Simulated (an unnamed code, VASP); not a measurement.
## ZrO2: VASP beside the unnamed code

The input INCAR:

```
PREC = Accurate
ENCUT = 600
EDIFF = 1E-6
ISMEAR = 0
SIGMA = 0.05
LREAL = False
LASPH = True
NELM = 120
ALGO = Normal
ISIF = 2
LWAVE = False
LCHARG = False
GGA = PE
NBANDS = 33
GGA_COMPAT = False
```

File KPOINTS:

```
regular mesh
0
Gamma
  8 8 8
```

Contents of POSCAR:

```
ZrO2
1.0
   -2.0557615643      2.0154525140      5.3809061738
    2.0557615643     -2.0154525140      5.3809061738
    2.0557615643      2.0154525140     -5.3809061738
Zr O
2 4
Direct
    0.0000000000      0.0000000000      0.0000000000
    0.7500000000      0.2500000000      0.5000000000
    0.7988244915      0.7988244915      0.0000000000
    0.2011755085      0.2011755085      0.0000000000
    0.9511755085      0.4511755085      0.5000000000
    0.5488244915      0.0488244915      0.5000000000
```

Input for the unnamed code:

```yaml
crystal:
  lattice:
    - [-2.0557615643, 2.015452514, 5.3809061738]
    - [2.0557615643, -2.015452514, 5.3809061738]
    - [2.0557615643, 2.015452514, -5.3809061738]
  atoms:
    - { symbol: Zr, position: [0.0, 0.0, 0.0] }
    - { symbol: Zr, position: [0.75, 0.25, 0.5] }
    - { symbol: O, position: [0.7988244915, 0.7988244915, 0.0] }
    - { symbol: O, position: [0.2011755085, 0.2011755085, 0.0] }
    - { symbol: O, position: [0.9511755085, 0.4511755085, 0.5] }
    - { symbol: O, position: [0.5488244915, 0.0488244915, 0.5] }
basis:
  ecutwfc: 520.0
kpoints:
  mp_grid: { grid: [8, 8, 8] }
hamiltonian:
  xc: pbe
scf:
  occupations: { method: gaussian, width: 0.05 }
output:
  forces: true
  stress: true
  eigenvalues: true
```

Change from the starting cell: normal strain along x +0.0200, normal strain along z +0.0000.

Alike in both runs: task single point; functional PBE; k mesh 8 × 8 × 8; occupations gaussian, width 0.05 eV; no spin polarisation.

```csv
,VASP,unnamed code
version,VASP 6.6.1,unnamed code
potentials or method,"VASP PAW PBE potentials, release 64 (Zr_sv, O)","scalar-relativistic, plane waves, PAW"
plane-wave cutoff (eV),600,520
valence electrons in the cell,48,48
```

The unnamed code gave:

| Property | Result |
| --- | --- |
| gap on the k mesh at the Fermi level (eV) | 3.77 |
| least direct gap on the mesh (eV) | 3.95 |
| pressure (GPa) | -3.3 |
| traceless stress, the component that is largest in VASP (GPa) | -3.79 |
| rms of the force components (eV/Å) | 0.157 |

What did VASP give for the same quantities?

gap on the k mesh at the Fermi level (eV): 3.77; least direct gap on the mesh (eV): 3.95; pressure (GPa): -3.2; traceless stress, the component that is largest in VASP (GPa): -3.85; rms of the force components (eV/Å): 0.158.

Atom by atom the forces differ by 0.003 eV/Å (rms over components). With one functional, cell and mesh, what is left measures potentials, basis and numerics.

Run times:

|  | VASP | unnamed code |
| --- | --- | --- |
| wall time | not given | 21 s |
| run on | 1 core | 2 threads |
| processor | virtual AMD Turin | Intel Xeon at 2.5 GHz (Skylake/Cascade Lake) |
| launch command | `mpirun -np 1 vasp_std > vasp.out` | `dft run input.yaml --threads 2 --pin off --max-ram 4096MiB --backend cpu --events-out ev --progress --plain --runs-dir out` |

Each run was timed once on a shared host, so it is rough. A time includes anything else that the run computed. The unnamed code was a development build.
